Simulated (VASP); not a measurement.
Input of a VASP 6.6.1 run:

Contents of INCAR:

```
PREC = Accurate
ENCUT = 500
EDIFF = 1E-6
ISMEAR = 0
SIGMA = 0.1
LREAL = F
LASPH = T
NELM = 120
ALGO = Normal
ISIF = 2
LWAVE = F
LCHARG = F
GGA = CA
NBANDS = 11
GGA_COMPAT = F
```

KPOINTS

```
regular mesh
0
Gamma
  18 18 18
```

The input POSCAR:

```
Pd
1.0
    0.0000000000      1.9193171108      1.9193171108
    1.9193171108      0.0000000000      1.9193171108
    1.9193171108      1.9193171108      0.0000000000
Pd
1
Direct
    0.0000000000      0.0000000000      0.0000000000
```

Potentials or basis: VASP PAW LDA potentials, release 64 (Pd).

Launch:

```console
$ cat potpaw_LDA.64/Pd/POTCAR > POTCAR
$ mpirun -np 1 vasp_std > vasp.out
```

Question: Estimate the band gap on the k mesh.

Answer: Zero (bands 5 and 6 overlap by 1.71 eV).

Question: Predict the pressure.

Answer: 0.4 GPa.

Time and hardware: the LDA single point behind this took 18 s of wall time on one MPI rank of Intel Xeon 8481C. The host was shared with other jobs, which can slow a run.
